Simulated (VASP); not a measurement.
Write the native input for VASP 6.6.1 that does the following.

* Task: single point
* Functional: PBE
* Potentials or basis: VASP PAW PBE potentials, release 64 (Si, Ge_d)
* Cutoff: 520 eV
* k mesh: 12 × 12 × 4
* Occupations: gaussian, width 0.1 eV
* Spin: no spin polarisation
* Dipole correction: no
* Further INCAR settings: ALGO = Normal; EDIFF = 1e-06; NBANDS = 46

The structure of SiGe5 lies in POSCAR:

```
SiGe5
1.0
    3.0256147179      0.0000000000      0.0000000000
   -1.5128073589      2.6202592077      0.0000000000
    0.0000000000      0.0000000000     14.3418374338
Si Ge
1 5
Direct
    0.0000000000      0.0000000000      0.0000000000
    0.3333333333      0.6666666667      0.8492387755
    0.6666666667      0.3333333333      0.6641146242
    0.0000000000      0.0000000000      0.5000000000
    0.3333333333      0.6666666667      0.3358853758
    0.6666666667      0.3333333333      0.1507612245
```

One way to write it, as run:

INCAR

```
PREC = Accurate ; ENCUT = 520
EDIFF = 1E-6 ; ISMEAR = 0
SIGMA = 0.1 ; LREAL = F
LASPH = T ; NELM = 80
ALGO = Normal ; ISIF = 2
LWAVE = F ; LCHARG = T
GGA = PE ; LELF = T
LVHAR = T ; NBANDS = 46
```

KPOINTS

```
regular mesh
0
Gamma
  12 12 4
```

Potentials or basis: VASP PAW PBE potentials, release 64 (Si, Ge_d).

Launch:

```bash
$ cat potpaw_PBE.64/Si/POTCAR potpaw_PBE.64/Ge_d/POTCAR > POTCAR
$ mpirun -np 1 vasp_std > vasp.out
```

Results of the run:

* Pressure: 0.0 GPa
* Band gap on the k mesh: zero (bands 37 and 38 overlap by 7.89 eV)

Wall time 4.9 min on 1 thread of AMD EPYC 7R13 Processor (Zen 3), on a shared host, peak memory 0.37 GiB.
